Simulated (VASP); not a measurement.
Input of a VASP 6.6.1 run:

File INCAR:

```
SYSTEM = Ca
  PREC = Accurate
  ENCUT = 520
  EDIFF = 1E-6
  ISMEAR = 0
  SIGMA = 0.1
  LREAL = .FALSE.
  LASPH = .TRUE.
  NELM = 60
  ALGO = Normal
  ISIF = 2
  LWAVE = .FALSE.
  LCHARG = .FALSE.
  GGA = PE
  NBANDS = 22
```

Contents of KPOINTS:

```
Automatic mesh
0
G
  6 6 6
  0 0 0
```

File POSCAR:

```
Ca
1.0
   -2.4970677297      2.4970677297      6.0188345349
    2.4970677297     -2.4970677297      6.0188345349
    2.4970677297      2.4970677297     -6.0188345349
Ca
3
Direct
    0.7500000000      0.2500000000      0.5000000000
    0.2500000000      0.7500000000      0.5000000000
    0.5000000000      0.5000000000      0.0000000000
```

Potentials or basis: VASP PAW PBE potentials, release 64 (Ca_sv).

Command:

```bash
$ cat potpaw_PBE.64/Ca_sv/POTCAR > POTCAR
$ mpirun -np 1 vasp_std > vasp.out
```

(1) Estimate the pressure.

(2) Estimate the band gap on the k mesh.

## Answers

(1) 0.0 GPa.

(2) zero (bands 15 and 16 overlap by 0.44 eV).

Caveat: the cell differs from its parent crystal (atoms taken out, then relaxed in part).

The PBE single point behind this (3 atoms in its input) took 84 s of wall time on one MPI rank of Intel Xeon 6975P-C (Granite Rapids). The host was shared, so the time is rough.
